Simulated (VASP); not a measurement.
# PaS (P6_3/mmc) in VASP: relaxation of shape and atoms at fixed volume with PBEsol

Aim: the relaxation of shape and atoms at fixed volume of PaS with PBEsol.

Everything below comes from runs of VASP 6.6.1. Logs are shortened: lines on timing, memory, paths and dates and some standing lists are left out, and cuts for length are marked.

### Step 1. The cell of the first run

It takes space group P6_3/mmc (No. 194, hexagonal). The conventional cell has a = 3.737 Å, b = 3.737 Å, c = 7.057 Å, α = 90.00°, β = 90.00°, γ = 120.00°. Within 3.8 Å of Pa (site symmetry -6m2) lie 6 S at 2.79 Å and 6 Pa at 3.74 Å. Within 3.8 Å of S (site symmetry -3m) lie 6 Pa at 2.79 Å and 8 S at 3.53 to 3.74 Å.

### Step 2. Relaxation of shape and atoms at fixed volume, PBEsol, collinear spin (21.34 Å³/atom)

The input, INCAR:

```
SYSTEM = PaS
PREC     = Accurate       ! precision mode
ENCUT    = 600            ! plane-wave cutoff, eV
EDIFF    = 1E-6           ! SCF threshold, eV
ISMEAR   = 0              ! smearing method
SIGMA    = 0.05           ! smearing width, eV
LREAL    = .False.        ! projectors in reciprocal space
LASPH    = .True.         ! aspherical terms in the spheres
NELM     = 150            ! most SCF steps
ALGO     = Normal         ! electronic algorithm
ISIF     = 4              ! what is computed and relaxed
LWAVE    = .False.        ! write WAVECAR
LCHARG   = .False.        ! write CHGCAR
ISPIN    = 2              ! spin polarisation
MAGMOM   = 0.05 0.05 0 0  ! initial moments
LORBIT   = 11             ! projections on sites
LMAXMIX  = 6              ! l up to which the mixer works
GGA      = PS             ! functional
IBRION   = 2              ! ionic algorithm
NSW      = 60             ! ionic steps
EDIFFG   = -0.04          ! ionic threshold
```

The input, KPOINTS:

```
Automatic mesh
0
Gamma
  6 6 4
  0 0 0
```

The input, POSCAR:

```
PaS
1.0
    3.7369259698      0.0000000000      0.0000000000
   -1.8684629849      3.2362728219      0.0000000000
    0.0000000000      0.0000000000      7.0568551860
Pa S
2 2
Direct
    0.3333333333      0.6666666667      0.2500000000
    0.6666666667      0.3333333333      0.7500000000
    0.0000000000      0.0000000000      0.0000000000
    0.0000000000      0.0000000000      0.5000000000
```

Potentials or basis: VASP PAW PBE potentials, release 64 (Pa, S).

Started as:

```sh
> cat potpaw_PBE.64/Pa/POTCAR potpaw_PBE.64/S/POTCAR > POTCAR
> mpirun -np 1 vasp_std > vasp.out
```

OUTCAR:

```text
SYSTEM = PaS
   PREC = Accurate
   ENCUT = 600
   EDIFF = 1E-6
   ISMEAR = 0
   LREAL = .False.
   LASPH = .True.
   NELM = 150
   ISIF = 4
   ISPIN = 2
   LORBIT = 11
   GGA = PS
   IBRION = 2
   NSW = 60
   EDIFFG = -0.04

 ion  position               nearest neighbor table
   1  0.333  0.667  0.250-   3 2.79   4 2.79   3 2.79   4 2.79   3 2.79   4 2.79
   2  0.667  0.333  0.750-   3 2.79   4 2.79   3 2.79   4 2.79   3 2.79   4 2.79
   3  0.000  0.000  0.000-   1 2.79   2 2.79   1 2.79   2 2.79   2 2.79   1 2.79
   4  0.000  0.000  0.500-   1 2.79   2 2.79   1 2.79   2 2.79   2 2.79   1 2.79

  LATTYP: Found a hexagonal cell.
 ALAT       =     3.7369259698
 C/A-ratio  =     1.8884118238

  Lattice vectors:

 A1 = (   3.7369259698,   0.0000000000,   0.0000000000)
 A2 = (  -1.8684629849,   3.2362728219,   0.0000000000)
 A3 = (   0.0000000000,   0.0000000000,   7.0568551860)

Analysis of symmetry for initial positions (statically):
=====================================================================
 Subroutine PRICEL returns:
 Original cell was already a primitive cell.

 Routine SETGRP: Setting up the symmetry group for a
 hexagonal supercell.

 Subroutine GETGRP returns: Found 24 space group operations
 (whereof 12 operations were pure point group operations)
 out of a pool of 24 trial point group operations.

The static configuration has the point symmetry D_3d.
 The point group associated with its full space group is D_6h.

Analysis of symmetry for dynamics (positions and initial velocities):
=====================================================================
 Subroutine PRICEL returns:
 Original cell was already a primitive cell.

 Routine SETGRP: Setting up the symmetry group for a
 hexagonal supercell.

 Subroutine GETGRP returns: Found 24 space group operations
 (whereof 12 operations were pure point group operations)
 out of a pool of 24 trial point group operations.

The dynamic configuration has the point symmetry D_3d.
 The point group associated with its full space group is D_6h.

Analysis of structural, dynamic, and magnetic symmetry:
=====================================================================
 Subroutine PRICEL returns:
 Original cell was already a primitive cell.

 Routine SETGRP: Setting up the symmetry group for a
 hexagonal supercell.

 Subroutine GETGRP returns: Found 24 space group operations
 (whereof 12 operations were pure point group operations)
 out of a pool of 24 trial point group operations.

The overall configuration has the point symmetry D_3d.
 The point group associated with its full space group is D_6h.

 Subroutine INISYM returns: Found 24 space group operations
 (whereof 12 operations are pure point group operations),
 and found     1 'primitive' translations

----------------------------------------------------------------------------------------

                                     Primitive cell

  volume of cell :      85.3436

  direct lattice vectors                    reciprocal lattice vectors
     3.736925970  0.000000000  0.000000000     0.267599628  0.154498717  0.000000000
    -1.868462985  3.236272822  0.000000000     0.000000000  0.308997435  0.000000000
     0.000000000  0.000000000  7.056855186     0.000000000  0.000000000  0.141706181

  length of vectors
     3.736925970  3.736925970  7.056855186     0.308997435  0.308997435  0.141706181

  position of ions in fractional coordinates (direct lattice)
     0.333333333  0.666666667  0.250000000
[... 109 lines left out ...]
 conjugate gradient relaxation of ions
 spin polarized calculation
 Gauss-broadening in eV      SIGMA  =   0.05
  energy-cutoff  :      600.00
  volume of cell :       85.34
 maximum number of plane-waves:      2882
 NGX is ok and might be reduce to    30
   NGX = 15   NGY = 15   NGZ = 29

--------------------------------------- Ionic step        1  -------------------------------------------

 number of electron      37.9999999 magnetization       0.0003562

 Free energy of the ion-electron system (eV)
  ---------------------------------------------------
  ext. energy  EPLUGINS =         0.00000000
  ---------------------------------------------------
  free energy    TOTEN  =       -35.42820106 eV

  energy without entropy =      -35.42018559  energy(sigma->0) =      -35.42419333

------------------------ aborting loop because EDIFF is reached ----------------------------------------

  FORCE on cell =-STRESS in cart. coord.  units (eV):
  Direction    XX          YY          ZZ          XY          YZ          ZX
  --------------------------------------------------------------------------------------
  -------------------------------------------------------------------------------------
  Total       -3.7904110     -3.7904110     -3.3833654     -0.0000000      0.0000000      0.0000000
  in kB      -71.1583820    -71.1583820    -63.5168066     -0.0000000      0.0000000      0.0000000
  external PRESSURE =     -68.6111902 kB  Pullay stress =       0.0000000 kB

 VOLUME and BASIS-vectors are now :
 -----------------------------------------------------------------------------
  energy-cutoff  :      600.00
  volume of cell :       85.34
      direct lattice vectors                 reciprocal lattice vectors
     3.736925970  0.000000000  0.000000000     0.267599628  0.154498717  0.000000000
    -1.868462985  3.236272822  0.000000000     0.000000000  0.308997435  0.000000000
     0.000000000  0.000000000  7.056855186     0.000000000  0.000000000  0.141706181

 POSITION                                       TOTAL-FORCE (eV/Angst)
 -----------------------------------------------------------------------------------
     -0.00000      2.15752      1.76421        -0.000000      0.000000      0.000000
      1.86846      1.07876      5.29264         0.000000     -0.000000      0.000000
      0.00000      0.00000      0.00000         0.000000      0.000000      0.000000
      0.00000      0.00000      3.52843         0.000000      0.000000      0.000000
 -----------------------------------------------------------------------------------
    total drift:                               -0.000000      0.000000     -0.000000

  FREE ENERGIE OF THE ION-ELECTRON SYSTEM (eV)
  ---------------------------------------------------
  free  energy   TOTEN  =       -35.4282010603 eV

  energy  without entropy=      -35.4201855924  energy(sigma->0) =      -35.42419333

--------------------------------------- Ionic step        2  -------------------------------------------

 number of electron      37.9999998 magnetization       0.0000592

 Free energy of the ion-electron system (eV)
  ---------------------------------------------------
  ext. energy  EPLUGINS =         0.00000000
  ---------------------------------------------------
  free energy    TOTEN  =       -35.42925660 eV

  energy without entropy =      -35.42152897  energy(sigma->0) =      -35.42539279

 E-fermi :  11.0783     XC(G=0): -11.5474

 val. band max:       11.0731091410   @ k =   0.1667  -0.0000   0.0000
 cond. band min:      11.1207561539   @ k =   0.3333   0.0000   0.0000
 fundamental gap:      0.0476470129
 Fermi energy:        11.0783359638

 spin component 1

 k-point     1 :       0.0000    0.0000    0.0000
  band No.  band energies     occupation
      1     -31.3352      1.00000
      2     -31.3025      1.00000
      3      -9.2029      1.00000
      4      -7.8012      1.00000
      5      -7.3549      1.00000
      6      -7.3549      1.00000
[... 535 lines left out ...]
     22      11.3415      0.00000
     23      11.6523      0.00000
 Fermi energy:        11.0783359638

 spin component 2

 k-point     1 :       0.0000    0.0000    0.0000
  band No.  band energies     occupation
      1     -31.3352      1.00000
      2     -31.3025      1.00000
      3      -9.2029      1.00000
      4      -7.8012      1.00000
      5      -7.3548      1.00000
      6      -7.3548      1.00000
[... 535 lines left out ...]
     22      11.3415      0.00000
     23      11.6523      0.00000

------------------------ aborting loop because EDIFF is reached ----------------------------------------

  FORCE on cell =-STRESS in cart. coord.  units (eV):
  Direction    XX          YY          ZZ          XY          YZ          ZX
  --------------------------------------------------------------------------------------
  -------------------------------------------------------------------------------------
  Total       -3.7536151     -3.7536151     -3.5197873      0.0000000      0.0000000     -0.0000000
  in kB      -70.4676016    -70.4676016    -66.0778924      0.0000000      0.0000000     -0.0000000
  external PRESSURE =     -69.0043652 kB  Pullay stress =       0.0000000 kB

 VOLUME and BASIS-vectors are now :
 -----------------------------------------------------------------------------
  energy-cutoff  :      600.00
  volume of cell :       85.34
      direct lattice vectors                 reciprocal lattice vectors
     3.730820793  0.000000000  0.000000000     0.268037533  0.154751542 -0.000000000
    -1.865410396  3.230985584 -0.000000000     0.000000000  0.309503083  0.000000000
     0.000000000  0.000000000  7.079969993    -0.000000000  0.000000000  0.141243536

 POSITION                                       TOTAL-FORCE (eV/Angst)
 -----------------------------------------------------------------------------------
     -0.00000      2.15399      1.76999         0.000000     -0.000000      0.000000
      1.86541      1.07700      5.30998        -0.000000      0.000000      0.000000
      0.00000      0.00000      0.00000         0.000000     -0.000000      0.000000
      0.00000      0.00000      3.53998         0.000000     -0.000000      0.000000
 -----------------------------------------------------------------------------------
    total drift:                               -0.000000      0.000000     -0.000000

  FREE ENERGIE OF THE ION-ELECTRON SYSTEM (eV)
  ---------------------------------------------------
  free  energy   TOTEN  =       -35.4292565998 eV

  energy  without entropy=      -35.4215289741  energy(sigma->0) =      -35.42539279

 reached required accuracy - stopping structural energy minimisation

 total charge

# of ion       s       p       d       f       tot
--------------------------------------------------
    1        2.132   5.901   1.208   1.439  10.680
    2        2.132   5.901   1.208   1.439  10.680
    3        1.317   2.406   0.000   0.000   3.723
    4        1.317   2.406   0.000   0.000   3.723
--------------------------------------------------
tot          6.897  16.614   2.416   2.879  28.806

 magnetization (x)

# of ion       s       p       d       f       tot
--------------------------------------------------
    1       -0.000  -0.000   0.000  -0.000  -0.000
    2       -0.000  -0.000   0.000  -0.000  -0.000
    3        0.000  -0.000   0.000   0.000  -0.000
    4        0.000  -0.000   0.000   0.000  -0.000
--------------------------------------------------
tot         -0.000  -0.000   0.000  -0.000  -0.000
```

It took 86 s on 1 thread of Intel Xeon 6975P-C (Granite Rapids), shared host; peak memory 0.31 GiB.

Results:

* Free energy: -35.4293 eV
* Energy gained by relaxing: 0.3 meV/atom
* Ionic steps: 2
* Pressure after relaxing: -6.9 GPa
* Band gap on the k mesh: zero (filled and empty bands overlap)
* Net moment: 0.00 μB per cell
* Valence electrons inside the program's atomic spheres: Pa 10.68; S 3.72

The path:
```csv
step,energy change (eV),largest force (eV/Å),pressure (GPa),volume (Å³)
1,0.0000,0.0000,-6.86,85.34
2,-0.0011,0.0000,-6.90,85.34
```

Final structure:
```
Pa S
1.0
     3.73082    0.00000    0.00000
    -1.86541    3.23099    0.00000
     0.00000    0.00000    7.07997
Pa S
2 2
Direct
  0.33333 0.66667 0.25000
  0.66667 0.33333 0.75000
  0.00000 0.00000 0.00000
  0.00000 0.00000 0.50000
```

Levels at points of the mesh, in eV from the Fermi level:
Spin up:
| k point | band 17 | band 18 | band 19 | band 20 | band 21 | band 22 |
| --- | --- | --- | --- | --- | --- | --- |
| (0.00, 0.00, 0.00) | -1.98 | -0.86 | -0.69 | -0.11 | -0.11 | 0.30 |
| (0.50, 0.00, 0.00) | -2.45 | -0.85 | 0.21 | 0.27 | 0.37 | 0.43 |
| (0.00, 0.00, 0.50) | -0.67 | -0.67 | -0.20 | -0.20 | 0.14 | 0.14 |
| (0.50, 0.00, 0.50) | -1.15 | -1.15 | 0.32 | 0.32 | 0.34 | 0.34 |
Spin down:
```
           k point  band 16  band 17  band 18  band 19  band 20  band 21  band 22  band 23
(0.00, 0.00, 0.00)    -3.58    -1.98    -0.86    -0.69    -0.11    -0.11     0.30     0.30
(0.50, 0.00, 0.00)    -3.75    -2.45    -0.85     0.21     0.27     0.37     0.43     0.75
(0.00, 0.00, 0.50)    -4.51    -0.67    -0.67    -0.20    -0.20     0.14     0.14     0.14
(0.50, 0.00, 0.50)    -4.64    -1.15    -1.15     0.32     0.32     0.34     0.34     0.83
```

Caveat: the PAW data sets were made with another functional, which shifts forces and pressure a little; spin-orbit coupling is left out, which moves the levels of the heavy elements.

The gap in the log of VASP goes by the Fermi energy; the results here count the filled bands.